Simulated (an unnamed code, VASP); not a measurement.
One calculation of LiTaO3, two programs

The input INCAR:

```
SYSTEM = LiTaO3
PREC = Accurate ; ENCUT = 750
EDIFF = 1E-6 ; ISMEAR = 0
SIGMA = 0.01 ; LREAL = .FALSE.
LASPH = .TRUE. ; NELM = 120
ALGO = Normal ; ISIF = 2
LWAVE = .FALSE. ; LCHARG = .TRUE.
GGA = PS ; LELF = .TRUE.
LVHAR = .TRUE. ; NBANDS = 43
GGA_COMPAT = .FALSE.
```

File KPOINTS:

```
Automatic mesh
0
G
  6 6 6
  0 0 0
```

POSCAR

```
LiTaO3
1.0
    2.5694762799      1.4834878202      4.5882932436
   -2.5694762799      1.4834878202      4.5882932436
    0.0000000000     -2.9669756454      4.5882932420
Li Ta O
2 2 6
Direct
    0.7172193712      0.7172193712      0.7172193712
    0.2172193712      0.2172193712      0.2172193712
    1.0003855747      1.0003855747      1.0003855747
    0.5003855747      0.5003855747      0.5003855747
    0.2742487078      0.6348915329      0.8821548135
    0.6348915329      0.8821548135      0.2742487078
    0.8821548135      0.2742487078      0.6348915329
    0.3821548135      0.1348915329      0.7742487078
    0.7742487078      0.3821548135      0.1348915329
    0.1348915329      0.7742487078      0.3821548135
```

Input for the unnamed code:

```yaml
crystal:
  lattice:
    - [2.5694762799, 1.4834878202, 4.5882932436]
    - [-2.5694762799, 1.4834878202, 4.5882932436]
    - [0.0, -2.9669756454, 4.588293242]
  atoms:
    - { symbol: Li, position: [0.7172193712, 0.7172193712, 0.7172193712] }
    - { symbol: Li, position: [0.2172193712, 0.2172193712, 0.2172193712] }
    - { symbol: Ta, position: [1.0003855747, 1.0003855747, 1.0003855747] }
    - { symbol: Ta, position: [0.5003855747, 0.5003855747, 0.5003855747] }
    - { symbol: O, position: [0.2742487078, 0.6348915329, 0.8821548135] }
    - { symbol: O, position: [0.6348915329, 0.8821548135, 0.2742487078] }
    - { symbol: O, position: [0.8821548135, 0.2742487078, 0.6348915329] }
    - { symbol: O, position: [0.3821548135, 0.1348915329, 0.7742487078] }
    - { symbol: O, position: [0.7742487078, 0.3821548135, 0.1348915329] }
    - { symbol: O, position: [0.1348915329, 0.7742487078, 0.3821548135] }
basis:
  ecutwfc: 420
  xc_grid: 2
kpoints:
  mp_grid: { grid: [6, 6, 6] }
hamiltonian:
  xc: pbesol
  pseudopotentials: { kind: paw, paw: { folder: soft_1 } }
scf:
  occupations: { method: fixed }
output:
  forces: true
  stress: true
  eigenvalues: true
  polarization: {}
```

Change from the starting cell: polar distortion scaled by 1.00.

Alike in both runs: task single point; functional PBEsol; k mesh 6 × 6 × 6; no spin polarisation.

```csv
,VASP,unnamed code
version,VASP 6.6.1,unnamed code
potentials or method,"VASP PAW PBE potentials, release 64 (Li_sv, Ta_pv, O)","scalar-relativistic, plane waves, PAW"
plane-wave cutoff (eV),750,420
occupations,"gaussian, width 0.01 eV",fixed
valence electrons in the cell,64,68
```

|  | VASP | unnamed code | unnamed code less VASP |
| --- | --- | --- | --- |
| gap on the k mesh at the Fermi level (eV) | 3.75 | 3.79 | +0.049 |
| least direct gap on the mesh (eV) | 3.77 | 3.82 | +0.049 |
| pressure (GPa) | 0.8 | 0.0 | -0.84 |
| traceless stress, the component that is largest in VASP (GPa) | -0.06 | 0.00 | +0.061 |
| rms of the force components (eV/Å) | 0.039 | 0.000 | -0.0390 |

VASP's potentials were made for PBE, not for PBEsol, and the unnamed code warns of the same on its side. Atom by atom the forces differ by 0.039 eV/Å (rms over components). VASP's potentials hold 64 valence electrons a cell and the unnamed code's 68, so a difference there can come from the potentials and not from the codes.

Neither program's run includes spin-orbit coupling.

Time and hardware:

|  | unnamed code | VASP |
| --- | --- | --- |
| wall time | 2.7 s | not given |
| run on | 8 threads | 1 core |
| processor | AMD EPYC 9R45 (Zen 5) | virtual AMD Turin |
| launch command | `dft run input.yaml --threads 8 --pin off --max-ram 22528MiB --backend cpu --events-out ev --progress --plain --runs-dir out` | `mpirun -np 1 vasp_std > vasp.out` |

Each run was timed once on a host shared with other jobs, which can slow it. A run may also have computed things that aren't shown. The unnamed code was a development build.
